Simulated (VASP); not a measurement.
Write the native input for VASP 6.6.1 that does the following.

| Item | Value |
| --- | --- |
| Task | relaxation of cell and atoms |
| Functional | LDA |
| Potentials or basis | VASP PAW LDA potentials, release 64 (Sn_d, As) |
| Cutoff | 500 eV |
| k mesh | 12 × 12 × 12 |
| Occupations | gaussian, width 0.1 eV |
| Spin | no spin polarisation |
| Dipole correction | no |
| Further INCAR settings | ALGO = Normal; EDIFF = 1e-07; IBRION = 2; EDIFFG = -0.005; NSW = 70; ISIF = 3 |

The structure of SnAs lies in POSCAR:

```
SnAs
1.0
    0.0000000000      2.9012385301      2.9012385301
    2.9012385301      0.0000000000      2.9012385301
    2.9012385301      2.9012385301      0.0000000000
Sn As
1 1
Direct
    0.0000000000      0.0000000000      0.0000000000
    0.5000000000      0.5000000000      0.5000000000
```

The input as run:

INCAR

```
PREC     = Accurate       # precision mode
ENCUT    = 500            # plane-wave cutoff, eV
EDIFF    = 1E-7           # SCF threshold, eV
ISMEAR   = 0              # smearing method
SIGMA    = 0.1            # smearing width, eV
LREAL    = False          # projectors in reciprocal space
LASPH    = True           # aspherical terms in the spheres
NELM     = 120            # most SCF steps
ALGO     = Normal         # electronic algorithm
ISIF     = 3              # what is computed and relaxed
LWAVE    = False          # write WAVECAR
LCHARG   = False          # write CHGCAR
GGA      = CA             # functional
IBRION   = 2              # ionic algorithm
NSW      = 70             # ionic steps
EDIFFG   = -0.005         # ionic threshold
GGA_COMPAT= False        
NELMIN   = 4
```

KPOINTS

```
regular mesh
0
Gamma
  12 12 12
```

Potentials or basis: VASP PAW LDA potentials, release 64 (Sn_d, As).

Launch:

```console
$ cat potpaw_LDA.64/Sn_d/POTCAR potpaw_LDA.64/As/POTCAR > POTCAR
$ mpirun -np 1 vasp_std > vasp.out
```

Results of the run:

```
Relaxed volume                        : 22.83 Å³/atom
Relaxed cell                          : a = 4.012 Å, b = 4.012 Å, c = 4.012 Å, α = 60.00°, β = 60.00°, γ = 60.00°
Space group after relaxing (to 0.1 Å) : Fm-3m (No. 225)
Energy gained by relaxing             : 23.7 meV/atom
Ionic steps                           : 3
Pressure after relaxing               : 0.0 GPa
Band gap on the k mesh                : zero (an odd number of electrons rules out a gap without spin polarisation)
```

Caveat: spin-orbit coupling is left out, which moves the levels of the heavy elements; an odd number of electrons without spin polarisation forces a metal; a magnetic or distorted state may lie lower.

It took 85 s on 1 thread of Intel(R) Xeon(R) Platinum 8259CL CPU @ 2.50GHz (Skylake/Cascade Lake) (shared host), peak memory 0.19 GiB.
